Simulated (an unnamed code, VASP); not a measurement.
**One calculation of Hf15O32, two programs**

```xyz
47
Lattice="3.5580 -3.5580 -5.1719 3.5580 -3.5580 5.1719 -7.1160 -7.1160 0.0000" Properties=species:S:1:pos:R:3 pbc="T T T"
Hf   -1.7806   -8.8921    2.5849
Hf   -1.7741   -5.3520   -2.5527
Hf   -1.7987   -5.3284    2.5523
Hf    1.7777   -5.3343    2.5847
Hf    1.7757   -5.3364   -2.5872
Hf    1.7700   -1.7598    2.6206
Hf    1.7943   -1.7844   -2.6248
Hf    0.0150    0.0392   -0.0048
Hf    3.5942   -3.5404    0.0016
Hf   -0.0315  -10.7017   -0.0028
Hf   -3.5306   -7.0850   -0.0004
Hf   -0.0373   -7.1297    0.0010
Hf   -3.5752   -3.5922   -0.0012
Hf    0.0151   -3.5400   -0.0013
Hf    3.5404   -7.1305    0.0001
O    -3.5766   -8.8781   -1.4268
O    -3.5056   -8.9264    3.6523
O    -0.0551   -8.8553    3.6544
O     0.0141   -8.9090   -1.4243
O     0.0170   -5.3289    3.6312
O     0.0593   -5.2697   -1.5185
O     3.4939   -5.3992   -1.5218
O     3.5384   -5.3383    3.6301
O    -1.7943  -10.8515   -1.0573
O    -5.3173   -7.1728   -1.0762
O    -1.7681   -6.9345   -1.0577
O     1.7569  -10.6086   -1.0726
O    -1.7785   -3.5933   -1.0402
O     1.7393   -7.2016   -1.0635
O     5.3323   -7.0728   -1.0403
O     1.8159   -3.4668   -1.0645
O    -1.7651  -10.6884   -3.7502
O    -1.8153  -10.6167    1.5157
O    -1.7966   -7.0982   -3.7476
O    -1.7444   -7.1669    1.5163
O     1.7820   -7.0940    1.5390
O     1.8413   -7.0531   -3.6544
O     1.7729   -3.5735    1.5389
O     1.7125   -3.6191   -3.6538
O    -0.1817  -12.4643    1.0530
O    -3.6191   -8.8716    1.0709
O     0.0625   -8.9137    1.0722
O    -3.3838   -5.3224    1.0582
O    -0.0408   -5.3321    1.0389
O     3.4664   -8.9306    1.0628
O     0.0870   -1.7377    1.0610
O     3.5965   -5.3375    1.0377
```

Alike in both runs: functional PBE; k mesh 2 × 2 × 1; occupations gaussian, width 0.05 eV; collinear spin.

The unnamed code relaxed the structure, and its values are those at the end. VASP's run is a single point on that final structure, the one shown.

|  | VASP | unnamed code |
| --- | --- | --- |
| version | VASP 6.6.1 | unnamed code |
| potentials or method | VASP PAW PBE potentials, release 64 (Hf_pv, O) | scalar-relativistic, plane waves, PAW |
| plane-wave cutoff (eV) | 520 | 420 |
| valence electrons in the cell | 342 | 582 |

|  | VASP | unnamed code | unnamed code less VASP |
| --- | --- | --- | --- |
| rms of the force components (eV/Å) | 0.031 | 0.015 | -0.0165 |
| net moment per atom (μB) | 0.09 | 0.09 | 0.000 |
| size of the moment on the site where the two differ most (μB) | 0.52 | 0.57 | +0.050 |

Site moments also hang on the region over which each program counts them. VASP's potentials hold 342 valence electrons a cell and the unnamed code's 582, so a difference there can come from the potentials and not from the codes.

The k mesh is coarse, so the values compare programs but aren't converged. Neither program's run includes spin-orbit coupling.

Time and hardware:

- unnamed code: 271 s of wall time on 4 threads of an Arm Neoverse V2, started by `dft run input.yaml --threads 4 --pin off --max-ram 10240MiB --backend cpu --events-out ev --progress --plain --runs-dir out`.

Each run was timed once on a shared host, so it is rough. The unnamed code's time covers its whole relaxation, of 6 steps. The unnamed code was a development build. These times show the scale of the cost.
